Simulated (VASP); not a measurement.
A run of VASP 6.6.1:

The input INCAR:

```
  PREC = Accurate
  ENCUT = 600
  EDIFF = 1E-6
  ISMEAR = -1
  SIGMA = 0.05
  LREAL = F
  LASPH = T
  NELM = 120
  ALGO = Normal
  ISIF = 2
  LWAVE = F
  LCHARG = F
  GGA = PS
  NBANDS = 18
  GGA_COMPAT = F
```

Contents of KPOINTS:

```
regular mesh
0
Gamma
  16 16 16
```

Contents of POSCAR:

```
Lu
1.0
   -1.4418944744      1.4418944744      1.4418944744
    1.4418944744     -1.4418944744      1.4418944744
    1.4418944744      1.4418944744     -1.4418944744
Lu
1
Direct
    0.0000000000      0.0000000000      0.0000000000
```

Potentials or basis: VASP PAW PBE potentials, release 64 (Lu).

Command:

```sh
$ cat potpaw_PBE.64/Lu/POTCAR > POTCAR
$ mpirun -np 1 vasp_std > vasp.out
```

Hardware: 1 thread of Intel(R) Xeon(R) Processor (Emerald Rapids) (shared host).

Q: How long does it take, and how much memory?

A: Wall time 74 s on 1 thread of Intel(R) Xeon(R) Processor (Emerald Rapids), with other jobs on the host, peak memory 0.17 GiB. Counts: scf iterations 13, k points 145.
